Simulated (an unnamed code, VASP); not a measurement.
## CdSe in VASP and in the unnamed code

The input INCAR:

```
SYSTEM = CdSe
ALGO = Normal
EDIFF = 1E-6
EDIFFG = -0.01
ENCUT = 600
GGA = RP
IBRION = 2
ISIF = 3
ISMEAR = -1
IVDW = 12
LASPH = .True.
LCHARG = .False.
LREAL = .False.
LWAVE = .False.
NELM = 80
NSW = 60
PREC = Accurate
SIGMA = 0.05
```

Contents of KPOINTS:

```
k-points
0
Gamma
  7 7 4
  0 0 0
```

The input POSCAR:

```
CdSe
1.0
    4.3000000000      0.0000000000      0.0000000000
   -2.1500000000      3.7239092363      0.0000000000
    0.0000000000      0.0000000000      7.0200000000
Cd Se
2 2
Direct
    0.6666666667      0.3333333333      0.5000000000
    0.3333333333      0.6666666667      0.0000000000
    0.6666666667      0.3333333333      0.8850000000
    0.3333333333      0.6666666667      0.3850000000
```

File input.yaml:

```yaml
crystal:
  lattice:
    - [4.3, 0.0, 0.0]
    - [-2.15, 3.7239092363, 0.0]
    - [0.0, 0.0, 7.02]
  atoms:
    - { symbol: Cd, position: [0.6666666667, 0.3333333333, 0.5] }
    - { symbol: Cd, position: [0.3333333333, 0.6666666667, 0.0] }
    - { symbol: Se, position: [0.6666666667, 0.3333333333, 0.885] }
    - { symbol: Se, position: [0.3333333333, 0.6666666667, 0.385] }
hamiltonian:
  xc: rpbe
  pseudopotentials: { kind: paw }
  dispersion: d3bj
kpoints:
  mp_grid: { grid: [7, 7, 4] }
scf:
  occupations: { method: fermi_dirac, width: 0.05 }
output:
  forces: true
  stress: true
relax:
  f_tol: 0.01
  max_steps: 40
  cell: { stress_tol: 0.05 }
```

Alike in both runs: task relaxation of cell and atoms; functional RPBE; dispersion D3(BJ); k mesh 7 × 7 × 4; occupations fermi-dirac, width 0.05 eV; no spin polarisation.

|  | VASP | unnamed code |
| --- | --- | --- |
| version | VASP 6.6.1 | unnamed code |
| potentials or method | VASP PAW PBE potentials, release 64 (Cd, Se) | unnamed-code PAW |
| plane-wave cutoff (eV) | 600 | 420 |
| valence electrons in the cell | 36 | 72 |

The unnamed code gave:

| Item | Value |
| --- | --- |
| relaxed volume (Å³/atom) | 26.23 |
| relaxed length of the cell vector where the two differ most in proportion (Å) | 4.222 |

What did VASP give for the same quantities?

Relaxed volume (Å³/atom): 26.37; relaxed length of the cell vector where the two differ most in proportion (Å): 4.238.

VASP's potentials were made for PBE, not for RPBE. VASP's potentials hold 36 valence electrons a cell and the unnamed code's 72, so a difference there can come from the potentials and not from the codes.

Noted on the unnamed code's run: odd divisions of the mesh miss points on the zone boundary, where band edges often lie, so the gap on the mesh can be too wide; the plane-wave basis is chosen anew once the cell has moved, so the energies of steps on either side of that aren't comparable.

Run times:

|  | VASP | unnamed code |
| --- | --- | --- |
| wall time | not given | 58 s |
| run on | 1 core | 2 threads |
| processor | Intel Xeon Platinum 8488C (Sapphire Rapids) | Intel Xeon at 2.5 GHz (Skylake/Cascade Lake) |
| launch command | `mpirun -np 1 vasp_std > vasp.out` | `dft run input.yaml --threads 2 --pin off --max-ram 5632MiB --backend cpu --events-out ev --progress --plain --runs-dir out` |

Each run was timed once on a host shared with other jobs, which can slow it. The unnamed code's time covers its whole relaxation, of 5 steps. The unnamed code was a development build. These times show the scale of the cost.
